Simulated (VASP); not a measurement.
Set up this calculation in VASP 6.6.1, as the native input.

| Quantity | Value |
| --- | --- |
| Task | single point |
| Functional | PBE |
| Dispersion | D3(BJ) |
| Potentials or basis | VASP PAW PBE potentials, release 64 (Cs_sv) |
| Cutoff | 400 eV |
| k mesh | 1 × 1 × 1 |
| Occupations | gaussian, width 0.005 eV |
| Spin | collinear spin |
| Starting moments | [0.5] μB |
| Dipole correction | no |
| Further INCAR settings | ALGO = Normal; EDIFF = 1e-06; NBANDS = 14; NELMDL = -8 |

The structure of Cs lies in POSCAR:

```
Cs
1.0
   10.5000000000      0.0000000000      0.0000000000
    0.0000000000     11.0000000000      0.0000000000
    0.0000000000      0.0000000000     11.5000000000
Cs
1
Direct
    0.5000000000      0.5045454500      0.5000000000
```

One way to write it, as run:

INCAR

```
SYSTEM = Cs
PREC = Accurate
ENCUT = 400
EDIFF = 1E-6
ISMEAR = 0
SIGMA = 0.005
LREAL = .False.
LASPH = .True.
NELM = 200
ALGO = Normal
ISIF = 2
LWAVE = .False.
LCHARG = .True.
ISPIN = 2
MAGMOM = 0.5
LORBIT = 11
GGA = PE
IVDW = 12
LELF = .True.
LVHAR = .True.
NBANDS = 14
GGA_COMPAT = .False.
NELMDL = -8
```

KPOINTS

```
regular mesh
0
Gamma
  1 1 1
  0 0 0
```

Potentials or basis: VASP PAW PBE potentials, release 64 (Cs_sv).

The run is started by

```sh
$ cat potpaw_PBE.64/Cs_sv/POTCAR > POTCAR
$ mpirun -np 1 vasp_gam > vasp.out
```

Results of the run:

```json
{"Gap between the frontier levels": "0.76 eV", "Net moment": "1.00 μB per cell", "Valence electrons inside the program's atomic spheres": "Cs 6.54", "Dispersion energy per atom": "-0.020 eV"}
```

Caveat: spin-orbit coupling is left out, which moves the levels of the heavy elements.

Run time: 110 s on 1 thread of AMD EPYC 9R45 96-Core Processor (Zen 5) (shared host), peak memory 1 GiB.
